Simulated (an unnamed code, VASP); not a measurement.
Ca in VASP and in the unnamed code

```
Ca
1.0
     3.98791    0.00000    0.00000
    -1.99396    3.45363    0.00000
     0.00000    0.00000   13.08193
Ca
4
Direct
  0.00000 0.00000 0.00000
  0.00000 0.00000 0.50000
  0.33333 0.66667 0.25000
  0.66667 0.33333 0.75000
```

Alike in both runs: task single point; functional r2SCAN; k mesh 10 × 10 × 3; occupations fermi-dirac, width 0.1 eV; no spin polarisation.

|  | VASP | unnamed code |
| --- | --- | --- |
| version | VASP 6.6.1 | unnamed code |
| potentials or method | VASP PAW PBE potentials, release 64 (Ca_sv) | plane waves (500 eV) with PAW, scalar-relativistic |
| plane-wave cutoff (eV) | 520 | 500 |
| valence electrons in the cell | 40 | 40 |

|  | VASP | unnamed code | unnamed code less VASP |
| --- | --- | --- | --- |
| pressure (GPa) | -0.6 | -0.6 | -0.04 |

VASP's potentials were made for PBE, not for r2SCAN.

Time and hardware:

|  | VASP | unnamed code |
| --- | --- | --- |
| wall time | not given | 35 s |
| run on | 1 core | 1 thread |
| processor | virtual AMD Turin | Intel Xeon Platinum 8259CL (Skylake/Cascade Lake) |
| launch command | `mpirun -np 1 vasp_std > vasp.out` | `dft run input.yaml --threads 1 --pin off --max-ram 3584MiB --backend cpu --events-out ev --progress --plain --runs-dir out` |

Each run was timed once on a host shared with other jobs, which can slow it. A time includes anything else that the run computed. The unnamed code was a development build.
